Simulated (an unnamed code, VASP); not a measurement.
HfSiO4 in VASP and in the unnamed code

```
CELL_PARAMETERS angstrom
-2.31035 3.04631 2.31037
2.31035 -3.04631 2.31037
2.31035 3.04631 -2.31037
ATOMIC_POSITIONS crystal
Hf 0.00000 0.00000 0.00000
Si 0.50000 0.00000 0.50000
O 0.43393 0.00002 0.85597
O 0.14405 0.57796 0.14403
O 0.56607 0.42204 0.56609
O 0.85595 0.99998 0.43391
```

Alike in both runs: functional PBE; k mesh 6 × 6 × 6; occupations gaussian, width 0.1 eV; no spin polarisation.

The unnamed code relaxed the structure, and its values are those at the end. VASP's run is a single point on that final structure, the one shown.

|  | VASP | unnamed code |
| --- | --- | --- |
| version | VASP 6.6.1 | unnamed code |
| potentials or method | VASP PAW PBE potentials, release 64 (Hf_pv, Si, O) | scalar-relativistic, plane waves, PAW |
| plane-wave cutoff (eV) | 600 | 420 |
| valence electrons in the cell | 38 | 54 |

The unnamed code gave:

- gap on the k mesh at the Fermi level (eV): 3.53
- least direct gap on the mesh (eV): 3.53
- pressure (GPa): 0.0
- rms of the force components (eV/Å): 0.001

Problem. Which values does VASP return?

Solution. gap on the k mesh at the Fermi level (eV): 3.47; least direct gap on the mesh (eV): 3.47; pressure (GPa): -1.5; rms of the force components (eV/Å): 0.077.

With one functional, cell and mesh, what is left measures potentials, basis and numerics. VASP's potentials hold 38 valence electrons a cell and the unnamed code's 54, so a difference there can come from the potentials and not from the codes.

Neither program's run includes spin-orbit coupling.

Cost of the runs:

- unnamed code: 9.8 min of wall time on 1 thread of an Intel Xeon at 2.5 GHz (Skylake/Cascade Lake), started by `dft run input.yaml --threads 1 --pin off --max-ram 2560MiB --backend cpu --events-out ev --progress --plain --runs-dir out`.

Each time is that of a single run on a shared host, so it is rough. The unnamed code's time covers its whole relaxation, of 25 steps. The unnamed code was a development build.
